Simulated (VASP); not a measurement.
# Cd4N in VASP: notebook, part 2 of 2

VASP 6.6.1.

## Step 3: Single point, LDA

File INCAR:

```
PREC = Accurate
ENCUT = 520
EDIFF = 1E-6
ISMEAR = 0
SIGMA = 0.1
LREAL = F
LASPH = T
NELM = 120
ALGO = Normal
ISIF = 2
LWAVE = F
LCHARG = T
LDIPOL = T
IDIPOL = 3
DIPOL = 0.5 0.5 0.500
LELF = T
LVHAR = T
LVACPOTAV = T
NBANDS = 34
GGA_COMPAT = F
NELMDL = -8
```

File KPOINTS:

```
Automatic mesh
0
Gamma
  7 7 1
```

File POSCAR:

```
Cd4N
1.0
    2.9788700000      0.0000000000      0.0000000000
   -1.4894400000      2.5797800000      0.0000000000
    0.0000000000      0.0000000000     27.4264750000
Cd N
4 1
Direct
    0.3333333333      0.6666666667      0.2953350731
    0.6666666667      0.3333333333      0.3977479789
    0.3333333333      0.6666666667      0.5001608847
    0.6666666667      0.3333333333      0.6025737905
    0.6666666667      0.3333333333      0.7046649269
```

Potentials or basis: VASP PAW LDA potentials, release 64 (Cd, N).

The run is started by

```sh
> cat potpaw_LDA.64/Cd/POTCAR potpaw_LDA.64/N/POTCAR > POTCAR
> mpirun -np 1 vasp_std > vasp.out
```

OUTCAR:

```text
PREC = Accurate
   ENCUT = 520
   EDIFF = 1E-6
   ISMEAR = 0
   LREAL = F
   LASPH = T
   NELM = 120
   ISIF = 2
   NELMDL = -8

 ion  position               nearest neighbor table
   1  0.333  0.667  0.295-   2 3.29   2 3.29   2 3.29
   2  0.667  0.333  0.398-   1 3.29   3 3.29   1 3.29   3 3.29   1 3.29   3 3.29
   3  0.333  0.667  0.500-   2 3.29   4 3.29   2 3.29   4 3.29   2 3.29   4 3.29
   4  0.667  0.333  0.603-   3 3.29   3 3.29   3 3.29
   5  0.667  0.333  0.705-

  LATTYP: Found a hexagonal cell.
 ALAT       =     2.9788700000
 C/A-ratio  =     9.2070063480

  Lattice vectors:

 A1 = (   2.9788700000,   0.0000000000,   0.0000000000)
 A2 = (  -1.4894400000,   2.5797800000,   0.0000000000)
 A3 = (   0.0000000000,   0.0000000000,  27.4264750000)

Analysis of symmetry for initial positions (statically):
=====================================================================
 Subroutine PRICEL returns:
 Original cell was already a primitive cell.

 Routine SETGRP: Setting up the symmetry group for a
 hexagonal supercell.

[... 161 lines left out ...]

 val. band max:       -2.4714885421   @ k =   0.1429   0.0000   0.0000
 cond. band min:      -2.2689190804   @ k =   0.2857   0.1429   0.0000
 fundamental gap:      0.2025694617
 Fermi energy:        -2.3987149925

 k-point     1 :       0.0000    0.0000    0.0000
  band No.  band energies     occupation
      1     -14.5500      2.00000
      2     -12.0139      2.00000
      3     -11.8575      2.00000
      4     -11.7719      2.00000
      5     -11.5054      2.00000
      6     -11.4310      2.00000
[... 285 lines left out ...]
     33       1.5080      0.00000
     34       1.7729      0.00000

------------------------ aborting loop because EDIFF is reached ----------------------------------------

  FORCE on cell =-STRESS in cart. coord.  units (eV):
  Direction    XX          YY          ZZ          XY          YZ          ZX
  --------------------------------------------------------------------------------------
  -------------------------------------------------------------------------------------
  Total       -5.2736074     -5.2736193     -5.7441806      0.0000102      0.0000000      0.0000000
  in kB      -40.0879788    -40.0880691    -43.6650991      0.0000777      0.0000000      0.0000000
  external PRESSURE =     -41.2803823 kB  Pullay stress =       0.0000000 kB

 VOLUME and BASIS-vectors are now :
 -----------------------------------------------------------------------------
  energy-cutoff  :      520.00
  volume of cell :      210.77
      direct lattice vectors                 reciprocal lattice vectors
     2.978870000  0.000000000  0.000000000     0.335697765  0.193815627  0.000000000
    -1.489440000  2.579780000  0.000000000     0.000000000  0.387629953  0.000000000
     0.000000000  0.000000000 27.426475000     0.000000000  0.000000000  0.036461120

 POSITION                                       TOTAL-FORCE (eV/Angst)
 -----------------------------------------------------------------------------------
     -0.00000      1.71985      8.10000        -0.000000     -0.000000      0.265973
      1.48943      0.85993     10.90882         0.000000     -0.000000     -0.139323
     -0.00000      1.71985     13.71765        -0.000000     -0.000000      0.159169
      1.48943      0.85993     16.52648         0.000000      0.000000      1.080947
      1.48943      0.85993     19.32648        -0.000000     -0.000000     -1.366766
 -----------------------------------------------------------------------------------
    total drift:                               -0.000000     -0.000000     -0.001066

  FREE ENERGIE OF THE ION-ELECTRON SYSTEM (eV)
  ---------------------------------------------------
  free  energy   TOTEN  =        -8.4978427900 eV

  energy  without entropy=       -8.4901698065  energy(sigma->0) =       -8.49400630

 vacuum level on the upper side and lower side of the slab         5.748         1.935
```

OSZICAR:

```text
N       E                     dE             d eps       ncg     rms          rms(c)
DAV:   1     0.388215615809E+03    0.38822E+03   -0.24867E+04   544   0.135E+03
DAV:   2     0.978413329468E+01   -0.37843E+03   -0.37149E+03   598   0.367E+02
DAV:   3    -0.121196626138E+02   -0.21904E+02   -0.20723E+02   604   0.841E+01
[... 50 lines left out ...]
DAV:  54    -0.849785666560E+01   -0.79418E-05   -0.32464E-05   580   0.552E-02    0.369E-02
DAV:  55    -0.849785076746E+01    0.58981E-05   -0.29939E-06   552   0.256E-02    0.301E-02
DAV:  56    -0.849784405097E+01    0.67165E-05   -0.13817E-05   578   0.401E-02    0.165E-02
DAV:  57    -0.849784289910E+01    0.11519E-05   -0.40947E-06   572   0.139E-02    0.101E-02
DAV:  58    -0.849784279003E+01    0.10907E-06   -0.54196E-07   334   0.470E-03
   1 F= -.84978428E+01 E0= -.84940063E+01  d E =-.767298E-02
```

stdout:

```text
POSCAR found type information on POSCAR CdN
 POSCAR found :  2 types and       5 ions
 scaLAPACK will be used
 LDA part: xc-table for (Slater(with rela. corr.)+CA(PZ))
 , standard interpolation
 POSCAR, INCAR and KPOINTS ok, starting setup
 FFT: planning ... GRIDC
 FFT: planning ... GRID_SOFT
 FFT: planning ... GRID
 WAVECAR not read
 entering main loop
 -----------------------------------------------------------------------------
|                                                                             |
|           W    W    AA    RRRRR   N    N  II  N    N   GGGG   !!!           |
|           W    W   A  A   R    R  NN   N  II  NN   N  G    G  !!!           |
|           W    W  A    A  R    R  N N  N  II  N N  N  G       !!!           |
|           W WW W  AAAAAA  RRRRR   N  N N  II  N  N N  G  GGG   !            |
|           WW  WW  A    A  R   R   N   NN  II  N   NN  G    G                |
|           W    W  A    A  R    R  N    N  II  N    N   GGGG   !!!           |
|                                                                             |
|     Did not find any points to average over, which means that no vacuum     |
|     field-free region was found. Please increase the size of  your cell     |
|     in the dimension of the dipole correction to obtain accurate            |
|     workfunction values.                                                    |
|                                                                             |
 -----------------------------------------------------------------------------
```

Wall time 4.7 min (1 thread of Intel Xeon (Emerald Rapids), shared host); peak memory 0.29 GiB.

What came out:

```
Free energy            : -8.4978 eV
Largest force          : 1.367 eV/Å
Band gap on the k mesh : zero (an odd number of electrons rules out a gap without spin polarisation)
```

Forces on the atoms (eV/Å):
```
Cd   0.000  0.000  0.266
Cd   0.000  0.000 -0.139
Cd   0.000  0.000  0.159
Cd   0.000  0.000  1.081
N    0.000  0.000 -1.367
```

The gap in the log of VASP goes by the Fermi energy; the results here count the filled bands.